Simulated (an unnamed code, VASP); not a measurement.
Two plane-wave programs on Ba

```
Ba
1.0
    -3.73382    3.73312    2.02703
     3.73312   -3.73382    2.02703
     3.73659    3.73659   -2.02831
Ba
2
Direct
  0.00006 0.99994 0.00000
  0.74994 0.25006 0.50000
```

Alike in both runs: task single point; functional PBEsol; k mesh 10 × 10 × 7; occupations fermi-dirac, width 0.1 eV; no spin polarisation.

|  | VASP | unnamed code |
| --- | --- | --- |
| version | VASP 6.6.1 | unnamed code |
| potentials or method | VASP PAW PBE potentials, release 64 (Ba_sv) | plane waves (420 eV) with PAW, scalar-relativistic |
| plane-wave cutoff (eV) | 520 | 420 |
| valence electrons in the cell | 20 | 20 |

The unnamed code gave:

- pressure (GPa): -0.3

Q: Which values does VASP return?

A: Pressure (GPa): -0.2.

VASP's potentials were made for PBE, not for PBEsol, and the unnamed code warns of the same on its side. With one functional, cell and mesh, what is left measures potentials, basis and numerics.

Neither program's run includes spin-orbit coupling.
